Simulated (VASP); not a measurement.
# Sr (Fm-3m) in VASP: a series of runs

The runs below take Sr through single point, with LDA.

All numbers are computed with VASP 6.6.1; they aren't measurements. Logs are shortened: lines on timing, memory, paths and dates and some standing lists are left out, and cuts for length are marked.

## 1. The cell of the first run

The structure is cubic, space group Fm-3m (No. 225). Conventional cell: a = 5.806 Å, b = 5.806 Å, c = 5.806 Å, α = 90.00°, β = 90.00°, γ = 90.00°. Sr (site symmetry m-3m) has 12 Sr at 4.11 Å within 5.4 Å.

## 2. Single point, LDA, non-collinear spin, zero start, spin-orbit coupling

Input file INCAR:

```
ALGO = Normal
EDIFF = 1E-6
ENCUT = 500
GGA_COMPAT = False
ISIF = 2
ISMEAR = -1
LASPH = True
LCHARG = True
LORBIT = 11
LORBMOM = True
LREAL = False
LSORBIT = True
LVHAR = True
LWAVE = False
MAGMOM = 0 0 0
NBANDS = 21
NELM = 200
PREC = Accurate
SIGMA = 0.1
```

Input file KPOINTS:

```
k-points
0
Gamma
  9 9 9
```

Input file POSCAR:

```
Sr
1.0
    0.0000000000      2.9028949100      2.9028949100
    2.9028949100      0.0000000000      2.9028949100
    2.9028949100      2.9028949100      0.0000000000
Sr
1
Direct
    0.0000000000      0.0000000000      0.0000000000
```

Potentials or basis: VASP PAW LDA potentials, release 64 (Sr_sv).

Launch:

```
> cat potpaw_LDA.64/Sr_sv/POTCAR > POTCAR
> mpirun -np 1 vasp_ncl > vasp.out
```

OUTCAR:

```text
EDIFF = 1E-6
   ENCUT = 500
   ISIF = 2
   ISMEAR = -1
   LASPH = True
   LORBIT = 11
   LREAL = False
   LSORBIT = True
   NELM = 200
   PREC = Accurate

 ion  position               nearest neighbor table
   1  0.000  0.000  0.000-

  LATTYP: Found a face centered cubic cell.
 ALAT       =     5.8057898200

  Lattice vectors:

 A1 = (   0.0000000000,   2.9028949100,   2.9028949100)
 A2 = (   2.9028949100,   0.0000000000,   2.9028949100)
 A3 = (   2.9028949100,   2.9028949100,   0.0000000000)

Analysis of symmetry for initial positions (statically):
=====================================================================
 Subroutine PRICEL returns:
 Original cell was already a primitive cell.

 Routine SETGRP: Setting up the symmetry group for a
 face centered cubic supercell.

 Subroutine GETGRP returns: Found 48 space group operations
 (whereof 48 operations were pure point group operations)
 out of a pool of 48 trial point group operations.

The static configuration has the point symmetry O_h .

Analysis of symmetry for dynamics (positions and initial velocities):
=====================================================================
 Subroutine PRICEL returns:
 Original cell was already a primitive cell.

 Routine SETGRP: Setting up the symmetry group for a
 face centered cubic supercell.

 Subroutine GETGRP returns: Found 48 space group operations
 (whereof 48 operations were pure point group operations)
 out of a pool of 48 trial point group operations.

The dynamic configuration has the point symmetry O_h .

Analysis of structural, dynamic, and magnetic symmetry:
=====================================================================
 Subroutine PRICEL returns:
 Original cell was already a primitive cell.

 Routine SETGRP: Setting up the symmetry group for a
 face centered cubic supercell.

 Subroutine GETGRP returns: Found 48 space group operations
 (whereof 48 operations were pure point group operations)
 out of a pool of 48 trial point group operations.

The overall configuration has the point symmetry O_h .

 Subroutine INISYM returns: Found 48 space group operations
 (whereof 48 operations are pure point group operations),
 and found     1 'primitive' translations

----------------------------------------------------------------------------------------

                                     Primitive cell

  volume of cell :      48.9242

  direct lattice vectors                    reciprocal lattice vectors
     0.000000000  2.902894910  2.902894910    -0.172241854  0.172241854  0.172241854
     2.902894910  0.000000000  2.902894910     0.172241854 -0.172241854  0.172241854
     2.902894910  2.902894910  0.000000000     0.172241854  0.172241854 -0.172241854

  length of vectors
     4.105313352  4.105313352  4.105313352     0.298331642  0.298331642  0.298331642

  position of ions in fractional coordinates (direct lattice)
     0.000000000  0.000000000  0.000000000

  ion indices of the primitive-cell ions
   primitive index   ion index
                 1           1

----------------------------------------------------------------------------------------

 KPOINTS: k-points

Automatic generation of k-mesh.
 Grid dimensions read from file:
 generate k-points for:    9    9    9

 Generating k-lattice:

  Cartesian coordinates                     Fractional coordinates (reciprocal lattice)
    -0.019137984  0.019137984  0.019137984     0.111111111  0.000000000  0.000000000
     0.019137984 -0.019137984  0.019137984     0.000000000  0.111111111  0.000000000
     0.019137984  0.019137984 -0.019137984     0.000000000  0.000000000  0.111111111

  Length of vectors
     0.033147960  0.033147960  0.033147960

  Shift w.r.t. Gamma in fractional coordinates (k-lattice)
[... 41 lines left out ...]
   NGXF,Y,Z  is equivalent  to a cutoff of  24.30, 24.30, 24.30 a.u.
 SYSTEM =  unknown system
   PREC   = accura    normal or accurate (medium, high low for compatibility)
   ISTART =      0    job   : 0-new  1-cont  2-samecut
   ICHARG =      2    charge: 1-file 2-atom 10-const
   ISPIN  =      1    spin polarized calculation?
   LNONCOLLINEAR =      T non collinear calculations
   LSORBIT =      T    spin-orbit coupling
   LASPH  =      T    aspherical Exc in radial PAW
   ENCUT  =  500.0 eV  36.75 Ry    6.06 a.u.   7.48  7.48  7.48*2*pi/ulx,y,z
   NELM   =    200;   NELMIN=  2; NELMDL= -5     # of ELM steps
   EDIFF  = 0.1E-05   stopping-criterion for ELM
   LREAL  =      F    real-space projection
   EDIFFG = 0.1E-04   stopping-criterion for IOM
   NSW    =      0    number of steps for IOM
   IBRION =     -1    ionic relax: 0-MD 1-quasi-New 2-CG
   NFREE  =      0    steps in history (QN), initial steepest desc. (CG)
   ISIF   =      2    stress and relaxation
   ISYM   =      2    0-nonsym 1-usesym 2-fastsym
   POTIM  = 0.5000    time-step for ionic-motion
   TEBEG  =    0.0;   TEEND  =   0.0 temperature during run
   PSTRESS=    0.0 pullay stress
   NELECT =      10.0000    total number of electrons
   NUPDOWN=      -1.0000    fix difference up-down
   EMIN   =  10.00;   EMAX   =-10.00  energy-range for DOS
   EFERMI =   0.00;   METHOD = LEGACY
   ISMEAR =    -1;   SIGMA  =   0.10  broadening in eV -4-tet -1-fermi 0-gaus
   EFERMI_NEDOS =   21; number of points for ismear=-14 and -15
   IALGO  =     38    algorithm
   IMIX   =      4    mixing-type and parameters
     AMIX     =   0.40;   BMIX     =  1.00
     AMIX_MAG =   1.60;   BMIX_MAG =  1.00
  volume/ion in A,a.u.               =      48.92       330.16
  Fermi-wavevector in a.u.,A,eV,Ry     =   0.964347  1.822352 12.652955  0.929966
  Thomas-Fermi vector in A             =   2.093971
   LORBIT       =     11    0 simple, 1 ext, 2 COOP (PROOUT), +10 PAW based schemes
   GGA     = CA    functional components
   LHFCALC =     F    Hartree Fock is set to
   AEXX    =    0.0000 exact exchange contribution
   IVDW    =     0    specifies the selected vdW correction
   LEPSILON=     F    determine dielectric tensor
   LRPA    =     F    only Hartree local field effects (RPA)
  energy-cutoff  :      500.00
  volume of cell :       48.92
 maximum number of plane-waves:      2522
 NGX is ok and might be reduce to    30

 number of electron      10.0000000 magnetization       0.0000000      0.0000000      0.0000000

 number of electron      10.0000000 magnetization       0.0000000     -0.0000000      0.0000000

 number of electron      10.0000000 magnetization      -0.0000000      0.0000000     -0.0000000

 Free energy of the ion-electron system (eV)
  ---------------------------------------------------
  ext. energy  EPLUGINS =         0.00000000
  ---------------------------------------------------
  free energy    TOTEN  =        -2.01190735 eV

  energy without entropy =       -1.96976069  energy(sigma->0) =       -1.99083402

 E-fermi :   1.8301     XC(G=0):  -7.9318

 val. band max:        1.7628477128   @ k =  -0.3333   0.3333   0.1111
 cond. band min:       1.9467823741   @ k =  -0.4444   0.2222   0.0000
 fundamental gap:      0.1839346613
 Fermi energy:         1.8301405152

 k-point     1 :       0.0000    0.0000    0.0000
  band No.  band energies     occupation
      1     -34.3944      1.00000
      2     -34.3944      1.00000
      3     -17.1431      1.00000
      4     -17.1431      1.00000
      5     -15.9774      1.00000
      6     -15.9774      1.00000
[... 565 lines left out ...]
     20       7.0214      0.00000
     21       8.3152      0.00000

 [... further k-points ...]
[... 5 lines left out ...]
  --------------------------------------------------------------------------------------
  -------------------------------------------------------------------------------------
  Total       -0.0157560     -0.0157560     -0.0157560      0.0000000      0.0000000      0.0000000
  in kB       -0.5159808     -0.5159808     -0.5159808      0.0000000      0.0000000      0.0000000
  external PRESSURE =      -0.5159808 kB  Pullay stress =       0.0000000 kB

 VOLUME and BASIS-vectors are now :
 -----------------------------------------------------------------------------
  energy-cutoff  :      500.00
  volume of cell :       48.92
      direct lattice vectors                 reciprocal lattice vectors
     0.000000000  2.902894910  2.902894910    -0.172241854  0.172241854  0.172241854
     2.902894910  0.000000000  2.902894910     0.172241854 -0.172241854  0.172241854
     2.902894910  2.902894910  0.000000000     0.172241854  0.172241854 -0.172241854

 POSITION                                       TOTAL-FORCE (eV/Angst)
 -----------------------------------------------------------------------------------
      0.00000      0.00000      0.00000        -0.000000      0.000000      0.000000
 -----------------------------------------------------------------------------------
    total drift:                                0.000000      0.000000      0.000000

  FREE ENERGIE OF THE ION-ELECTRON SYSTEM (eV)
  ---------------------------------------------------
  free  energy   TOTEN  =        -2.0119073509 eV

  energy  without entropy=       -1.9697606918  energy(sigma->0) =       -1.99083402

 orbital moment (x)

 # of ion     p       d       tot
 ----------------------------------------
  1         0.000  -0.000  -0.000
 ----------------------------------------
            0.000  -0.000  -0.000

 orbital moment (y)

 # of ion     p       d       tot
 ----------------------------------------
  1         0.000   0.000   0.000
 ----------------------------------------
            0.000   0.000   0.000

 orbital moment (z)

 # of ion     p       d       tot
 ----------------------------------------
  1         0.000  -0.000  -0.000
 ----------------------------------------
            0.000  -0.000  -0.000

 Spin-Orbit-Coupling matrix elements

 Ion:    1  E_soc:     -0.1988904
 l=   1
     0.0000000    -0.0331510    -0.0331510
    -0.0331510     0.0000000    -0.0331510
    -0.0331510    -0.0331510     0.0000000
 l=   2
     0.0000000     0.0000042     0.0000000     0.0000042    -0.0000016
     0.0000042     0.0000000    -0.0000012     0.0000042    -0.0000004
     0.0000000    -0.0000012     0.0000000    -0.0000012     0.0000000
     0.0000042     0.0000042    -0.0000012     0.0000000    -0.0000004
    -0.0000016    -0.0000004     0.0000000    -0.0000004     0.0000000
 l=   3
     0.0000000     0.0000000     0.0000000     0.0000000     0.0000000     0.0000000     0.0000000
     0.0000000     0.0000000     0.0000000     0.0000000     0.0000000     0.0000000     0.0000000
     0.0000000     0.0000000     0.0000000     0.0000000     0.0000000     0.0000000     0.0000000
     0.0000000     0.0000000     0.0000000     0.0000000     0.0000000     0.0000000     0.0000000
     0.0000000     0.0000000     0.0000000     0.0000000     0.0000000     0.0000000     0.0000000
     0.0000000     0.0000000     0.0000000     0.0000000     0.0000000     0.0000000     0.0000000
     0.0000000     0.0000000     0.0000000     0.0000000     0.0000000     0.0000000     0.0000000

 total charge

# of ion       s       p       d       tot
------------------------------------------
    1        2.074   5.726   0.166   7.967

 magnetization (x)

# of ion       s       p       d       tot
------------------------------------------
    1       -0.000  -0.000  -0.000  -0.000

 magnetization (y)

# of ion       s       p       d       tot
------------------------------------------
    1        0.000  -0.000   0.000  -0.000

 magnetization (z)

# of ion       s       p       d       tot
------------------------------------------
    1        0.000   0.000   0.000   0.000
```

Run time: 2.2 min. Hardware: 1 thread of Intel Xeon (Emerald Rapids), shared host; peak memory 0.25 GiB.

What came out:

```
Free energy                                           : -2.0119 eV
Pressure                                              : -0.1 GPa
Net moment                                            : 0.00 μB per cell
Valence electrons inside the program's atomic spheres : Sr 7.97
```

Moments on the atoms (μB; x, y, z):
```
Sr  0.00 0.00 0.00
```

## 3. Single point, LDA

Input file INCAR:

```
ALGO = Normal
EDIFF = 1E-6
ENCUT = 500
GGA = CA
GGA_COMPAT = F
ISIF = 2
ISMEAR = -1
LASPH = T
LCHARG = F
LREAL = F
LWAVE = F
NBANDS = 11
NELM = 120
PREC = Accurate
SIGMA = 0.1
```

KPOINTS is that of step 2.

POSCAR is that of step 2.

Potentials or basis: VASP PAW LDA potentials, release 64 (Sr_sv).

Launch:

```
> cat potpaw_LDA.64/Sr_sv/POTCAR > POTCAR
> mpirun -np 1 vasp_std > vasp.out
```

Run time: 20 s. Hardware: 1 thread of Intel Xeon (Emerald Rapids), shared host; peak memory 0.15 GiB.

The run converged. Its results:

```
Free energy : -1.9133 eV
Pressure    : 0.0 GPa
```

Levels at points of the mesh, in eV from the Fermi level:
```tsv
k point	band 2	band 3	band 4	band 5	band 6	band 7	band 8	band 9
(0.00, 0.00, 0.00)	-18.19	-18.19	-18.19	-3.83	2.37	2.37	2.37	4.02
```
